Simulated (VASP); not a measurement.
# TiH5 (P6/mmm) in VASP: a series of runs, part 2 of 2

VASP 6.6.1. The steps go on from the part before.

## Step 4: Single point, PBE

This run uses another cell than the first one, of 7.53 Å³/atom.

The input, INCAR:

```
PREC = Accurate ; ENCUT = 500
EDIFF = 1E-6 ; ISMEAR = 0
SIGMA = 0.2 ; LREAL = False
LASPH = True ; NELM = 120
ALGO = Normal ; ISIF = 2
LWAVE = False ; LCHARG = True
GGA = PE ; LELF = True
LVHAR = True ; NBANDS = 18
GGA_COMPAT = False
```

The input, KPOINTS:

```
Automatic mesh
0
Gamma
  6 6 3
```

The input, POSCAR:

```
TiH5
1.0
    2.6164342088      0.0000000000      0.0000000000
   -1.3082171044      2.2658984921      0.0000000000
    0.0000000000      0.0000000000      7.6158897514
Ti H
1 5
Direct
    0.0000000000      0.0000000000      0.5000000000
    0.5000000000      0.0000000000      0.0000000000
    0.0000000000      0.5000000000      0.0000000000
    0.5000000000      0.5000000000      0.0000000000
    0.0000000000      0.0000000000      0.2640644086
    0.0000000000      0.0000000000      0.7359355914
```

Potentials or basis: VASP PAW PBE potentials, release 64 (Ti_sv, H).

Command:

```console
$ cat potpaw_PBE.64/Ti_sv/POTCAR potpaw_PBE.64/H/POTCAR > POTCAR
$ mpirun -np 1 vasp_std > vasp.out
```

OUTCAR:

```text
PREC = Accurate
   ENCUT = 500
   EDIFF = 1E-6
   ISMEAR = 0
   LREAL = False
   LASPH = True
   NELM = 120
   ISIF = 2
   GGA = PE

 ion  position               nearest neighbor table
   1  0.000  0.000  0.500-   5 1.80   6 1.80
   2  0.500  0.000  0.000-
   3  0.000  0.500  0.000-
   4  0.500  0.500  0.000-
   5  0.000  0.000  0.264-   1 1.80
   6  0.000  0.000  0.736-   1 1.80

  LATTYP: Found a hexagonal cell.
 ALAT       =     2.6164342088
 C/A-ratio  =     2.9107897022

  Lattice vectors:

 A1 = (   2.6164342088,   0.0000000000,   0.0000000000)
 A2 = (  -1.3082171044,   2.2658984921,   0.0000000000)
 A3 = (   0.0000000000,   0.0000000000,   7.6158897514)

Analysis of symmetry for initial positions (statically):
=====================================================================
 Subroutine PRICEL returns:
 Original cell was already a primitive cell.

 Routine SETGRP: Setting up the symmetry group for a
 hexagonal supercell.

[... 164 lines left out ...]
 E-fermi :   1.8501     XC(G=0):  -9.4351

 val. band max:        1.7862421246   @ k =   0.1667   0.1667   0.3333
 cond. band min:       2.0431892676   @ k =   0.3333   0.3333   0.3333
 fundamental gap:      0.2569471431
 Fermi energy:         1.8500518030

 k-point     1 :       0.0000    0.0000    0.0000
  band No.  band energies     occupation
      1     -54.4615      2.00000
      2     -30.5716      2.00000
      3     -30.0595      2.00000
      4     -30.0595      2.00000
      5      -9.3291      2.00000
      6      -3.6684      2.00000
[... 271 lines left out ...]
      5      -1.4049      2.00000
      6      -1.4049      2.00000
[... 10 lines left out ...]
     17      13.0628      0.00000
     18      13.0628      0.00000

------------------------ aborting loop because EDIFF is reached ----------------------------------------

  FORCE on cell =-STRESS in cart. coord.  units (eV):
  Direction    XX          YY          ZZ          XY          YZ          ZX
  --------------------------------------------------------------------------------------
  -------------------------------------------------------------------------------------
  Total       -0.1683572     -0.1683572     -0.0507743      0.0000000      0.0000000      0.0000000
  in kB       -5.9740843     -5.9740843     -1.8017047      0.0000000      0.0000000      0.0000000
  external PRESSURE =      -4.5832911 kB  Pullay stress =       0.0000000 kB

 VOLUME and BASIS-vectors are now :
 -----------------------------------------------------------------------------
  energy-cutoff  :      500.00
  volume of cell :       45.15
      direct lattice vectors                 reciprocal lattice vectors
     2.616434209  0.000000000  0.000000000     0.382199559  0.220663018  0.000000000
    -1.308217104  2.265898492  0.000000000     0.000000000  0.441326036  0.000000000
     0.000000000  0.000000000  7.615889751     0.000000000  0.000000000  0.131304422

 POSITION                                       TOTAL-FORCE (eV/Angst)
 -----------------------------------------------------------------------------------
      0.00000      0.00000      3.80794        -0.000000      0.000000      0.000000
      1.30822      0.00000      0.00000        -0.000000      0.000000      0.000000
     -0.65411      1.13295      0.00000        -0.000000      0.000000      0.000000
      0.65411      1.13295      0.00000        -0.000000      0.000000      0.000000
      0.00000      0.00000      2.01109        -0.000000      0.000000      0.015532
      0.00000      0.00000      5.60480         0.000000     -0.000000     -0.015532
 -----------------------------------------------------------------------------------
    total drift:                               -0.000000      0.000000      0.000000

  FREE ENERGIE OF THE ION-ELECTRON SYSTEM (eV)
  ---------------------------------------------------
  free  energy   TOTEN  =       -19.8606040429 eV

  energy  without entropy=      -19.8395434565  energy(sigma->0) =      -19.85007375
```

OSZICAR:

```text
N       E                     dE             d eps       ncg     rms          rms(c)
DAV:   1     0.130811736590E+03    0.13081E+03   -0.78761E+03   504   0.919E+02
DAV:   2    -0.680801591424E+01   -0.13762E+03   -0.13076E+03   530   0.272E+02
DAV:   3    -0.203734832754E+02   -0.13565E+02   -0.12747E+02   820   0.718E+01
DAV:   4    -0.208456289013E+02   -0.47215E+00   -0.46707E+00   574   0.123E+01
DAV:   5    -0.208556449842E+02   -0.10016E-01   -0.10015E-01   614   0.171E+00    0.101E+01
DAV:   6    -0.206988569269E+02    0.15679E+00   -0.25042E+00   614   0.194E+01    0.708E+00
DAV:   7    -0.198700379326E+02    0.82882E+00   -0.11342E+00   590   0.996E+00    0.351E+00
DAV:   8    -0.198570664532E+02    0.12971E-01   -0.15556E-01   570   0.383E+00    0.129E+00
DAV:   9    -0.198612164957E+02   -0.41500E-02   -0.33077E-02   532   0.158E+00    0.270E-01
DAV:  10    -0.198605658243E+02    0.65067E-03   -0.56437E-03   590   0.617E-01    0.223E-01
DAV:  11    -0.198607578102E+02   -0.19199E-03   -0.22100E-03   552   0.455E-01    0.622E-02
DAV:  12    -0.198606296089E+02    0.12820E-03   -0.17146E-04   554   0.151E-01    0.285E-02
DAV:  13    -0.198606045430E+02    0.25066E-04   -0.99084E-05   552   0.556E-02    0.632E-03
DAV:  14    -0.198606040429E+02    0.50014E-06   -0.98258E-06   574   0.195E-02
   1 F= -.19860604E+02 E0= -.19850074E+02  d E =-.210606E-01
```

Run time: 20 s. Hardware: 1 thread of Intel Xeon 8481C, shared host; peak memory 0.15 GiB.

Results:

```yaml
Free_energy: -19.8606 eV
Pressure: -0.5 GPa
Largest_force: 0.016 eV/Å
Band_gap_on_the_k_mesh: zero (an odd number of electrons rules out a gap without spin polarisation)
```

Forces on the atoms (eV/Å):
```
Ti   0.000  0.000  0.000
H    0.000  0.000  0.000
H    0.000  0.000  0.000
H    0.000  0.000  0.000
H    0.000  0.000  0.016
H    0.000  0.000 -0.016
```

Levels at points of the mesh, in eV from the Fermi level:
| k point | band 5 | band 6 | band 7 | band 8 | band 9 | band 10 | band 11 | band 12 |
| --- | --- | --- | --- | --- | --- | --- | --- | --- |
| (0.00, 0.00, 0.00) | -11.18 | -5.52 | -4.29 | -2.45 | 1.37 | 1.37 | 3.88 | 3.88 |
| (0.50, 0.00, 0.00) | -5.60 | -3.19 | -2.05 | -1.02 | -0.71 | -0.13 | 3.12 | 3.38 |

Caveat: the k points lie up to 0.46 Å⁻¹ apart, too coarse for converged energies and pressures of a metal; an odd number of electrons without spin polarisation forces a metal; a magnetic or distorted state may lie lower.

## Step 5: Relaxation of cell and atoms, PBE

This run uses another cell than the first one, of 9.52 Å³/atom.

The input, INCAR:

```
SYSTEM = TiH5
PREC = Accurate ; ENCUT = 500
EDIFF = 1E-7 ; ISMEAR = 0
SIGMA = 0.2 ; LREAL = .False.
LASPH = .True. ; NELM = 120
ALGO = Normal ; ISIF = 3
LWAVE = .False. ; LCHARG = .False.
GGA = PE ; IBRION = 2
NSW = 36 ; EDIFFG = -0.08
GGA_COMPAT = .False. ; NELMIN = 4
```

The input, KPOINTS:

```
regular mesh
0
Gamma
  6 6 3
  0 0 0
```

The input, POSCAR:

```
TiH5
1.0
    3.2073674500      0.0000000000      0.0000000000
   -1.6036837300      2.7776616900      0.0000000000
    0.0000000000      0.0000000000      6.4133164100
Ti H
1 5
Direct
    0.0000000000      0.0000000000      0.0000000000
    0.3333333300      0.6666666700      0.0000000000
    0.6666666700      0.3333333300      0.0000000000
    0.0000000000      0.0000000000      0.6930910700
    0.0000000000      0.0000000000      0.3069089300
    0.0000000000      0.0000000000      0.5000000000
```

Potentials or basis: VASP PAW PBE potentials, release 64 (Ti_sv, H).

Command:

```console
$ cat potpaw_PBE.64/Ti_sv/POTCAR potpaw_PBE.64/H/POTCAR > POTCAR
$ mpirun -np 1 vasp_std > vasp.out
```

OUTCAR:

```text
SYSTEM = TiH5
   PREC = Accurate
   ENCUT = 500
   EDIFF = 1E-7
   ISMEAR = 0
   LREAL = .False.
   LASPH = .True.
   NELM = 120
   ISIF = 3
   GGA = PE
   IBRION = 2
   NSW = 36
   EDIFFG = -0.08
   NELMIN = 4

 ion  position               nearest neighbor table
   1  0.000  0.000  0.000-   2 1.85   3 1.85   3 1.85   2 1.85   3 1.85   2 1.85
   2  0.333  0.667  0.000-   1 1.85   1 1.85   1 1.85
   3  0.667  0.333  0.000-   1 1.85   1 1.85   1 1.85
   4  0.000  0.000  0.693-
   5  0.000  0.000  0.307-
   6  0.000  0.000  0.500-

  LATTYP: Found a hexagonal cell.
 ALAT       =     3.2073674500
 C/A-ratio  =     1.9995577401

  Lattice vectors:

 A1 = (   3.2073674500,   0.0000000000,   0.0000000000)
 A2 = (  -1.6036837300,   2.7776616900,   0.0000000000)
 A3 = (   0.0000000000,   0.0000000000,   6.4133164100)

Analysis of symmetry for initial positions (statically):
=====================================================================
 Subroutine PRICEL returns:
 Original cell was already a primitive cell.

 Routine SETGRP: Setting up the symmetry group for a
 hexagonal supercell.

 Subroutine GETGRP returns: Found 24 space group operations
 (whereof 24 operations were pure point group operations)
 out of a pool of 24 trial point group operations.

The static configuration has the point symmetry D_6h.

Analysis of symmetry for dynamics (positions and initial velocities):
=====================================================================
 Subroutine PRICEL returns:
 Original cell was already a primitive cell.

 Routine SETGRP: Setting up the symmetry group for a
 hexagonal supercell.

 Subroutine GETGRP returns: Found 24 space group operations
 (whereof 24 operations were pure point group operations)
 out of a pool of 24 trial point group operations.

The dynamic configuration has the point symmetry D_6h.

 Subroutine INISYM returns: Found 24 space group operations
 (whereof 24 operations are pure point group operations),
[... 105 lines left out ...]
   NUPDOWN=      -1.0000    fix difference up-down
   EMIN   =  10.00;   EMAX   =-10.00  energy-range for DOS
   EFERMI =   0.00;   METHOD = LEGACY
   ISMEAR =     0;   SIGMA  =   0.20  broadening in eV -4-tet -1-fermi 0-gaus
   EFERMI_NEDOS =   21; number of points for ismear=-14 and -15
   IALGO  =     38    algorithm
   IMIX   =      4    mixing-type and parameters
     AMIX     =   0.40;   BMIX     =  1.00
     AMIX_MAG =   1.60;   BMIX_MAG =  1.00
  volume/ion in A,a.u.               =       9.52        64.26
  Fermi-wavevector in a.u.,A,eV,Ry     =   1.092918  2.065315 16.251746  1.194470
  Thomas-Fermi vector in A             =   2.229193
   LORBIT       =      0    0 simple, 1 ext, 2 COOP (PROOUT), +10 PAW based schemes
   GGA     = PE    functional components
   LHFCALC =     F    Hartree Fock is set to
   AEXX    =    0.0000 exact exchange contribution
   IVDW    =     0    specifies the selected vdW correction
   LEPSILON=     F    determine dielectric tensor
   LRPA    =     F    only Hartree local field effects (RPA)
 conjugate gradient relaxation of ions
 non-spin polarized calculation
 Gauss-broadening in eV      SIGMA  =   0.20
  energy-cutoff  :      500.00
  volume of cell :       57.14
 maximum number of plane-waves:      1476
 NGX is ok and might be reduce to    24

--------------------------------------- Ionic step        1  -------------------------------------------

 number of electron      16.9999994 magnetization

 Free energy of the ion-electron system (eV)
  ---------------------------------------------------
  ext. energy  EPLUGINS =         0.00000000
  ---------------------------------------------------
  free energy    TOTEN  =       -23.50505027 eV

  energy without entropy =      -23.45989613  energy(sigma->0) =      -23.48247320

------------------------ aborting loop because EDIFF is reached ----------------------------------------

  FORCE on cell =-STRESS in cart. coord.  units (eV):
  Direction    XX          YY          ZZ          XY          YZ          ZX
  --------------------------------------------------------------------------------------
  -------------------------------------------------------------------------------------
  Total        0.2274502      0.2274502     -6.9336699     -0.0000000     -0.0000000      0.0000000
  in kB        6.3780246      6.3780246   -194.4298805     -0.0000000     -0.0000000      0.0000000
  external PRESSURE =     -60.5579438 kB  Pullay stress =       0.0000000 kB
[... 67 lines left out ...]
--------------------------------------- Ionic step        3  -------------------------------------------

 number of electron      16.9999995 magnetization

 Free energy of the ion-electron system (eV)
  ---------------------------------------------------
  ext. energy  EPLUGINS =         0.00000000
  ---------------------------------------------------
  free energy    TOTEN  =       -24.23114098 eV

  energy without entropy =      -24.18904040  energy(sigma->0) =      -24.21009069

 E-fermi :   1.5267     XC(G=0):  -8.4687

 val. band max:        1.5209472964   @ k =   0.3333   0.1667   0.0000
 cond. band min:       1.6537203488   @ k =   0.3333   0.3333   0.3333
 fundamental gap:      0.1327730524
 Fermi energy:         1.5266943317

 k-point     1 :       0.0000    0.0000    0.0000
  band No.  band energies     occupation
      1     -55.8407      2.00000
      2     -32.0477      2.00000
      3     -32.0087      2.00000
      4     -32.0087      2.00000
      5      -7.8170      2.00000
      6      -6.0056      2.00000
      7      -1.1510      2.00000
      8       1.4348      1.48410
      9       1.4348      1.48410
     10       2.6874      0.00000
     11       3.1466      0.00000
     12       3.1466      0.00000
[... 226 lines left out ...]
  FREE ENERGIE OF THE ION-ELECTRON SYSTEM (eV)
  ---------------------------------------------------
  free  energy   TOTEN  =       -24.2311409790 eV

  energy  without entropy=      -24.1890404027  energy(sigma->0) =      -24.21009069

 reached required accuracy - stopping structural energy minimisation
```

CONTCAR:

```text
TiH5
   1.00000000000000
     3.2191935516037811   -0.0000000000212879    0.0000000000000000
    -1.6095967808387621    2.7879033944165097    0.0000000000000000
    -0.0000000000000000   -0.0000000000000000    5.6924540053954269
  Ti              H
     1     5
Direct
     0.0000000000000000    0.0000000000000000    0.0000000000000000
     0.3333333300000021    0.6666666699999979    0.0000000000000000
     0.6666666699999979    0.3333333300000021    0.0000000000000000
     1.0000000000000000    1.0000000000000000    0.6704648734931586
     0.0000000000000000    0.0000000000000000    0.3295351265068414
     0.0000000000000000    0.0000000000000000    0.5000000000000000

  0.00000000E+00  0.00000000E+00  0.00000000E+00
  0.00000000E+00  0.00000000E+00  0.00000000E+00
  0.00000000E+00  0.00000000E+00  0.00000000E+00
  0.00000000E+00  0.00000000E+00  0.00000000E+00
  0.00000000E+00  0.00000000E+00  0.00000000E+00
  0.00000000E+00  0.00000000E+00  0.00000000E+00
```

It took 31 s on 1 thread of Intel Xeon 8481C, shared host; peak memory 0.17 GiB.

What came out:

```
Free energy                           : -24.2311 eV
Relaxed volume                        : 8.51 Å³/atom
Relaxed cell                          : a = 3.219 Å, b = 3.219 Å, c = 5.692 Å, α = 90.00°, β = 90.00°, γ = 120.00°
Space group after relaxing (to 0.1 Å) : P6/mmm (No. 191)
Energy gained by relaxing             : 121.0 meV/atom
Ionic steps                           : 3
Pressure after relaxing               : -0.5 GPa
Largest force after relaxing          : 0.025 eV/Å
Band gap on the k mesh                : zero (an odd number of electrons rules out a gap without spin polarisation)
```

Forces in eV/Å, atoms in the order of the input:
```
Ti   0.000  0.000  0.000
H    0.000  0.000  0.000
H    0.000  0.000  0.000
H    0.000  0.000  0.025
H    0.000  0.000 -0.025
H    0.000  0.000  0.000
```

Step by step:
```
step  energy change (eV)  largest force (eV/Å)  pressure (GPa)  volume (Å³)
   1              0.0000                1.4488           -6.06        57.14
   2             -0.5005                1.0356           -4.09        54.15
   3             -0.7261                0.0250           -0.50        51.09
```

Final structure:
```xyz
6
Lattice="3.2192 0.0000 0.0000 -1.6096 2.7879 0.0000 0.0000 0.0000 5.6925" Properties=species:S:1:pos:R:3 pbc="T T T"
Ti    0.0000    0.0000    0.0000
H     0.0000    1.8586    0.0000
H     1.6096    0.9293    0.0000
H     1.6096    2.7879    3.8166
H     0.0000    0.0000    1.8759
H     0.0000    0.0000    2.8462
```

Caveat: the k points lie up to 0.38 Å⁻¹ apart in the final cell, too coarse for converged energies and pressures of a metal; an odd number of electrons without spin polarisation forces a metal; a magnetic or distorted state may lie lower.

## Step 6: The runs side by side

| task | cell | gap on the mesh (eV) | pressure (GPa) | largest force (eV/Å) |
| --- | --- | --- | --- | --- |
| relaxation of cell and atoms | relaxed from a = 3.120, b = 3.120, c = 7.023 Å, angles 90.0, 90.0, 120.0°, 6 atoms, atomic positions A | none | 0.2 | 0.05 |
| single point | a = 3.216, b = 3.216, c = 5.673 Å, angles 90.0, 90.0, 120.0°, 6 atoms, atomic positions B | none | -0.2 | 0.01 |
| single point | a = 2.616, b = 2.616, c = 7.616 Å, angles 90.0, 90.0, 120.0°, 6 atoms, atomic positions C | none | -0.5 | 0.02 |
| relaxation of cell and atoms | relaxed from a = 3.207, b = 3.207, c = 6.413 Å, angles 90.0, 90.0, 120.0°, 6 atoms, atomic positions D | none | -0.5 | 0.03 |

Alike in all rows: level PBE; potentials or basis VASP PAW PBE potentials, release 64 (Ti_sv, H); no spin polarisation; k mesh 6 × 6 × 3; cutoff (eV) 500; smearing gaussian 0.2 eV.

Caveats: all runs use coarse meshes; an odd number of electrons without spin polarisation forces a metal; a magnetic or distorted state may lie lower; the volume moved by over 15 % at a fixed basis, so the end points are rough (at least some runs); the relaxation stopped at a loose force limit of 0.08 eV/Å, so its end isn't a converged minimum (at least some runs).

Absolute energies hang on the potentials; compare differences alone.

The gap in the log of VASP goes by the Fermi energy; the results here count the filled bands.